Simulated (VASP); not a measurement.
Write the native input for VASP 6.6.1 that does the following.

```yaml
Task: single point
Functional: PBEsol
Potentials_or_basis: VASP PAW PBE potentials, release 64 (Hf_pv)
Cutoff: 500 eV
k_mesh: 18 × 18 × 18
Occupations: gaussian, width 0.05 eV
Spin: no spin polarisation
Dipole_correction: no
Further_INCAR_settings: ALGO = Normal; EDIFF = 1e-06; NBANDS = 11
```

The structure of Hf lies in POSCAR:

```
Hf
1.0
   -1.7217163353      1.7217163353      1.7217163353
    1.7217163353     -1.7217163353      1.7217163353
    1.7217163353      1.7217163353     -1.7217163353
Hf
1
Direct
    0.0000000000      0.0000000000      0.0000000000
```

This isn't the form of Hf at room conditions, which is hcp.

The input as run:

INCAR

```
SYSTEM = Hf
PREC = Accurate
ENCUT = 500
EDIFF = 1E-6
ISMEAR = 0
SIGMA = 0.05
LREAL = .FALSE.
LASPH = .TRUE.
NELM = 120
ALGO = Normal
ISIF = 2
LWAVE = .FALSE.
LCHARG = .TRUE.
GGA = PS
LELF = .TRUE.
LVHAR = .TRUE.
NBANDS = 11
GGA_COMPAT = .FALSE.
```

KPOINTS

```
Automatic mesh
0
G
  18 18 18
  0 0 0
```

Potentials or basis: VASP PAW PBE potentials, release 64 (Hf_pv).

The run is started by

```bash
$ cat potpaw_PBE.64/Hf_pv/POTCAR > POTCAR
$ mpirun -np 1 vasp_std > vasp.out
```

It gave:

```yaml
Pressure: 4.4 GPa
Band_gap_on_the_k_mesh: zero (bands 5 and 6 overlap by 2.31 eV)
```

Caveat: the cell stands under pressure; the PAW data sets were made with another functional, which shifts forces and pressure a little; spin-orbit coupling is left out, which moves the levels of the heavy elements.

Wall time 29 s on 1 thread of Intel Xeon 8481C, with other jobs on the host, peak memory 0.17 GiB.
